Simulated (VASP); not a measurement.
Write the native input for VASP 6.6.1 that does the following.

```
Task                   : single point
Functional             : PBE
Potentials or basis    : VASP PAW PBE potentials, release 64 (W_sv, N)
Cutoff                 : 520 eV
k mesh                 : 3 × 3 × 3
Occupations            : methfessel-paxton, width 0.1 eV
Spin                   : no spin polarisation
Dipole correction      : no
Further INCAR settings : LREAL = Auto; ALGO = Normal; EDIFF = 1e-06; NBANDS = 128
```

The structure of W16N (a cell with a defect) lies in POSCAR:

```
W16N
1.0
    6.3684112200      0.0000000000      0.0000000000
    0.0000000000      6.3684112200      0.0000000000
    0.0000000000      0.0000000000      6.3684112200
W N
16 1
Direct
    0.0084143436     -0.0089036336     -0.0011151918
    0.2497853774      0.2496936748      0.2479376638
    0.0001801077     -0.0006945217      0.4988674397
    0.2498549395      0.2496509640      0.7498986537
    0.0083959716      0.5082503136     -0.0011018447
    0.2497605674      0.7496478847      0.2537424083
    0.0001479176      0.5000634994      0.4989619687
    0.2498032782      0.7496742649      0.7440103719
    0.4912049320     -0.0089106997     -0.0011268117
    0.7497852816      0.2496427987      0.2037771989
    0.4994149860     -0.0007116375      0.4988044726
    0.7498590834      0.2496798566      0.7938584406
    0.4911915848      0.5082405781     -0.0011082827
    0.7497785295      0.7496547938      0.2478955811
    0.4994193827      0.5000664828      0.4989074810
    0.7497837114      0.7496913806      0.7499344554
    0.7497915626      0.2496192449      0.4988123239
```

These files were run (other wordings do the same):

INCAR

```
  PREC = Accurate
  ENCUT = 520
  EDIFF = 1E-6
  ISMEAR = 1
  SIGMA = 0.1
  LREAL = Auto
  LASPH = True
  NELM = 80
  ALGO = Normal
  ISIF = 2
  LWAVE = False
  LCHARG = True
  GGA = PE
  LELF = True
  LVHAR = True
  NBANDS = 128
```

KPOINTS

```
regular mesh
0
Gamma
  3 3 3
```

Potentials or basis: VASP PAW PBE potentials, release 64 (W_sv, N).

Command:

```sh
$ cat potpaw_PBE.64/W_sv/POTCAR potpaw_PBE.64/N/POTCAR > POTCAR
$ mpirun -np 1 vasp_std > vasp.out
```

Results of the run:

The pressure is 10.0 GPa, the largest force is 0.110 eV/Å and the band gap on the k mesh is zero (an odd number of electrons rules out a gap without spin polarisation).

Caveat: spin-orbit coupling is left out, which moves the levels of the heavy elements.

It took 16 min on 1 thread of Intel(R) Xeon(R) Platinum 8259CL CPU @ 2.50GHz (Skylake/Cascade Lake), on a shared host, peak memory 0.49 GiB.
